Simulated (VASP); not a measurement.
# MgSe (Fm-3m) in VASP: electric field gradients with PBE

Aim: the electric field gradients of MgSe with PBE.

All numbers are computed with VASP 6.6.1; they aren't measurements. Logs are shortened: lines on timing, memory, paths and dates and some standing lists are left out, and cuts for length are marked.

### 1 The cell of the first run

Symmetry: Fm-3m, No. 225, cubic system. The conventional cell has a = 5.467 Å, b = 5.467 Å, c = 5.467 Å, α = 90.00°, β = 90.00°, γ = 90.00°. Within 3.6 Å of Mg (site symmetry m-3m) lie 6 Se at 2.73 Å. Within 3.6 Å of Se (site symmetry m-3m) lie 6 Mg at 2.73 Å.

### 2 Electric field gradients, PBE, non-collinear spin, zero start, spin-orbit coupling

File INCAR:

```
SYSTEM = MgSe
ALGO = Normal
EDIFF = 1E-8
ENCUT = 520
GGA = PE
GGA_COMPAT = .False.
ISIF = 2
ISMEAR = -1
LASPH = .True.
LCHARG = .False.
LEFG = .True.
LORBIT = 11
LORBMOM = .True.
LREAL = .False.
LSORBIT = .True.
LWAVE = .False.
MAGMOM = 0 0 0 0 0 0
NBANDS = 20
NELM = 200
PREC = Accurate
SIGMA = 0.01
```

File KPOINTS:

```
k-points
0
Gamma
  10 10 10
  0 0 0
```

File POSCAR:

```
MgSe
1.0
    0.0000000000      2.7337235204      2.7337235204
    2.7337235204      0.0000000000      2.7337235204
    2.7337235204      2.7337235204      0.0000000000
Mg Se
1 1
Direct
    0.0000000000      0.0000000000      0.0000000000
    0.5000000000      0.5000000000      0.5000000000
```

Potentials or basis: VASP PAW PBE potentials, release 64 (Mg, Se).

Launch:

```console
$ cat potpaw_PBE.64/Mg/POTCAR potpaw_PBE.64/Se/POTCAR > POTCAR
$ mpirun -np 1 vasp_ncl > vasp.out
```

OUTCAR:

```text
SYSTEM = MgSe
   EDIFF = 1E-8
   ENCUT = 520
   GGA = PE
   ISIF = 2
   ISMEAR = -1
   LASPH = .True.
   LORBIT = 11
   LREAL = .False.
   LSORBIT = .True.
   NELM = 200
   PREC = Accurate

 ion  position               nearest neighbor table
   1  0.000  0.000  0.000-   2 2.73   2 2.73   2 2.73   2 2.73   2 2.73   2 2.73
   2  0.500  0.500  0.500-   1 2.73   1 2.73   1 2.73   1 2.73   1 2.73   1 2.73

  LATTYP: Found a face centered cubic cell.
 ALAT       =     5.4674470408

  Lattice vectors:

 A1 = (   0.0000000000,   2.7337235204,   2.7337235204)
 A2 = (   2.7337235204,   0.0000000000,   2.7337235204)
 A3 = (   2.7337235204,   2.7337235204,   0.0000000000)

Analysis of symmetry for initial positions (statically):
=====================================================================
 Subroutine PRICEL returns:
 Original cell was already a primitive cell.

 Routine SETGRP: Setting up the symmetry group for a
 face centered cubic supercell.

 Subroutine GETGRP returns: Found 48 space group operations
 (whereof 48 operations were pure point group operations)
 out of a pool of 48 trial point group operations.

The static configuration has the point symmetry O_h .

Analysis of symmetry for dynamics (positions and initial velocities):
=====================================================================
 Subroutine PRICEL returns:
 Original cell was already a primitive cell.

 Routine SETGRP: Setting up the symmetry group for a
 face centered cubic supercell.

 Subroutine GETGRP returns: Found 48 space group operations
 (whereof 48 operations were pure point group operations)
 out of a pool of 48 trial point group operations.

The dynamic configuration has the point symmetry O_h .

Analysis of structural, dynamic, and magnetic symmetry:
=====================================================================
 Subroutine PRICEL returns:
 Original cell was already a primitive cell.

 Routine SETGRP: Setting up the symmetry group for a
 face centered cubic supercell.

 Subroutine GETGRP returns: Found 48 space group operations
 (whereof 48 operations were pure point group operations)
 out of a pool of 48 trial point group operations.

The overall configuration has the point symmetry O_h .

 Subroutine INISYM returns: Found 48 space group operations
 (whereof 48 operations are pure point group operations),
 and found     1 'primitive' translations

----------------------------------------------------------------------------------------

                                     Primitive cell

  volume of cell :      40.8596

  direct lattice vectors                    reciprocal lattice vectors
     0.000000000  2.733723520  2.733723520    -0.182900720  0.182900720  0.182900720
     2.733723520  0.000000000  2.733723520     0.182900720 -0.182900720  0.182900720
     2.733723520  2.733723520  0.000000000     0.182900720  0.182900720 -0.182900720

  length of vectors
     3.866068878  3.866068878  3.866068878     0.316793340  0.316793340  0.316793340

  position of ions in fractional coordinates (direct lattice)
     0.000000000  0.000000000  0.000000000
     0.500000000  0.500000000  0.500000000

  ion indices of the primitive-cell ions
   primitive index   ion index
                 1           1
                 2           2

----------------------------------------------------------------------------------------

 KPOINTS: k-points

Automatic generation of k-mesh.
 Grid dimensions read from file:
 generate k-points for:   10   10   10

 Generating k-lattice:
[... 680 lines left out ...]
  Total        0.3336620      0.3336620      0.3336620     -0.0000000     -0.0000000      0.0000000
  in kB       13.0834895     13.0834895     13.0834895     -0.0000000     -0.0000000      0.0000000
  external PRESSURE =      13.0834895 kB  Pullay stress =       0.0000000 kB

 VOLUME and BASIS-vectors are now :
 -----------------------------------------------------------------------------
  energy-cutoff  :      520.00
  volume of cell :       40.86
      direct lattice vectors                 reciprocal lattice vectors
     0.000000000  2.733723520  2.733723520    -0.182900720  0.182900720  0.182900720
     2.733723520  0.000000000  2.733723520     0.182900720 -0.182900720  0.182900720
     2.733723520  2.733723520  0.000000000     0.182900720  0.182900720 -0.182900720

 POSITION                                       TOTAL-FORCE (eV/Angst)
 -----------------------------------------------------------------------------------
      0.00000      0.00000      0.00000         0.000000     -0.000000      0.000000
      2.73372      2.73372      2.73372        -0.000000      0.000000     -0.000000
 -----------------------------------------------------------------------------------
    total drift:                                0.000000      0.000000      0.000000

  FREE ENERGIE OF THE ION-ELECTRON SYSTEM (eV)
  ---------------------------------------------------
  free  energy   TOTEN  =        -7.5051435187 eV

  energy  without entropy=       -7.5051435187  energy(sigma->0) =       -7.50514352

 Electric field gradients (V/A^2)
---------------------------------------------------------------------
 ion       V_xx      V_yy      V_zz      V_xy      V_xz      V_yz
---------------------------------------------------------------------
   1       0.000     0.000     0.000     0.000     0.000     0.000
   2      -0.000    -0.000     0.000    -0.000    -0.000    -0.000
---------------------------------------------------------------------

 Electric field gradients after diagonalization (V/A^2)
 (convention: |V_zz| > |V_xx| > |V_yy|)
----------------------------------------------------------------------
 ion       V_xx      V_yy      V_zz     asymmetry (V_yy - V_xx)/ V_zz
----------------------------------------------------------------------
   1      -0.000    -0.000     0.000       0.000
   2       0.000     0.000    -0.001       0.000
----------------------------------------------------------------------

           NMR quadrupolar parameters

 Cq : quadrupolar parameter    Cq=e*Q*V_zz/h
 eta: asymmetry parameters     (V_yy - V_xx)/ V_zz
 Q  : nuclear electric quadrupole moment in mb (millibarn)
----------------------------------------------------------------------
 ion       Cq(MHz)       eta       Q (mb)
----------------------------------------------------------------------
   1       0.000       0.000       1.000
   2      -0.000       0.000       1.000
----------------------------------------------------------------------

 orbital moment (x)

 # of ion     p       d       tot
 ----------------------------------------
  1        -0.000  -0.000  -0.000
  2         0.000   0.000   0.000
 ----------------------------------------
            0.000   0.000   0.000

 orbital moment (y)

 # of ion     p       d       tot
 ----------------------------------------
  1         0.000   0.000   0.000
  2         0.000  -0.000   0.000
 ----------------------------------------
            0.000   0.000   0.000

 orbital moment (z)

 # of ion     p       d       tot
 ----------------------------------------
  1         0.000  -0.000  -0.000
  2         0.000  -0.000  -0.000
 ----------------------------------------
            0.000  -0.000  -0.000

 Spin-Orbit-Coupling matrix elements

 Ion:    1  E_soc:     -0.0000637
 l=   1
     0.0000000    -0.0000105    -0.0000105
    -0.0000105     0.0000000    -0.0000105
    -0.0000105    -0.0000105     0.0000000
 l=   2
     0.0000000     0.0000000     0.0000000     0.0000000    -0.0000001
     0.0000000     0.0000000    -0.0000001     0.0000000    -0.0000000
     0.0000000    -0.0000001     0.0000000    -0.0000001     0.0000000
     0.0000000     0.0000000    -0.0000001     0.0000000    -0.0000000
    -0.0000001    -0.0000000     0.0000000    -0.0000000     0.0000000
 l=   3
     0.0000000     0.0000000     0.0000000     0.0000000     0.0000000     0.0000000     0.0000000
     0.0000000     0.0000000     0.0000000     0.0000000     0.0000000     0.0000000     0.0000000
     0.0000000     0.0000000     0.0000000     0.0000000     0.0000000     0.0000000     0.0000000
     0.0000000     0.0000000     0.0000000     0.0000000     0.0000000     0.0000000     0.0000000
     0.0000000     0.0000000     0.0000000     0.0000000     0.0000000     0.0000000     0.0000000
     0.0000000     0.0000000     0.0000000     0.0000000     0.0000000     0.0000000     0.0000000
     0.0000000     0.0000000     0.0000000     0.0000000     0.0000000     0.0000000     0.0000000

 Ion:    2  E_soc:     -0.0352443
 l=   1
     0.0000000    -0.0058708    -0.0058708
    -0.0058708     0.0000000    -0.0058708
    -0.0058708    -0.0058708     0.0000000
 l=   2
     0.0000000    -0.0000005     0.0000000    -0.0000005    -0.0000027
    -0.0000005     0.0000000    -0.0000020    -0.0000005    -0.0000007
     0.0000000    -0.0000020     0.0000000    -0.0000020     0.0000000
    -0.0000005    -0.0000005    -0.0000020     0.0000000    -0.0000007
    -0.0000027    -0.0000007     0.0000000    -0.0000007     0.0000000
 l=   3
     0.0000000     0.0000000     0.0000000     0.0000000     0.0000000     0.0000000     0.0000000
     0.0000000     0.0000000     0.0000000     0.0000000     0.0000000     0.0000000     0.0000000
     0.0000000     0.0000000     0.0000000     0.0000000     0.0000000     0.0000000     0.0000000
     0.0000000     0.0000000     0.0000000     0.0000000     0.0000000     0.0000000     0.0000000
     0.0000000     0.0000000     0.0000000     0.0000000     0.0000000     0.0000000     0.0000000
     0.0000000     0.0000000     0.0000000     0.0000000     0.0000000     0.0000000     0.0000000
     0.0000000     0.0000000     0.0000000     0.0000000     0.0000000     0.0000000     0.0000000

 total charge

# of ion       s       p       d       tot
------------------------------------------
    1        0.141   0.120   0.033   0.295
    2        1.434   2.501   0.012   3.948
--------------------------------------------------
tot          1.576   2.621   0.045   4.242

 magnetization (x)

# of ion       s       p       d       tot
------------------------------------------
    1       -0.000   0.000   0.000  -0.000
    2        0.000   0.000   0.000   0.000
--------------------------------------------------
tot         -0.000   0.000   0.000  -0.000

 magnetization (y)

# of ion       s       p       d       tot
------------------------------------------
    1        0.000   0.000  -0.000   0.000
    2        0.000   0.000  -0.000  -0.000
--------------------------------------------------
tot          0.000   0.000  -0.000  -0.000

 magnetization (z)

# of ion       s       p       d       tot
------------------------------------------
    1        0.000   0.000   0.000   0.000
    2        0.000  -0.000   0.000  -0.000
--------------------------------------------------
tot          0.000  -0.000   0.000  -0.000
```

Wall time 2.3 min (1 thread of Intel Xeon 8259CL, shared host); peak memory 0.31 GiB.

Results:

| Property | Result |
| --- | --- |
| Free energy | -7.5051 eV |
| Pressure | 1.3 GPa |
| Net moment | 0.00 μB per cell |
| Largest electric field gradient by atom | under 0.05 V/Å² on every atom |
| Valence electrons inside the program's atomic spheres | Mg 0.29; Se 3.95 |

Moments on the atoms (μB; x, y, z):
```
Mg  0.00 0.00 0.00
Se  0.00 0.00 0.00
```
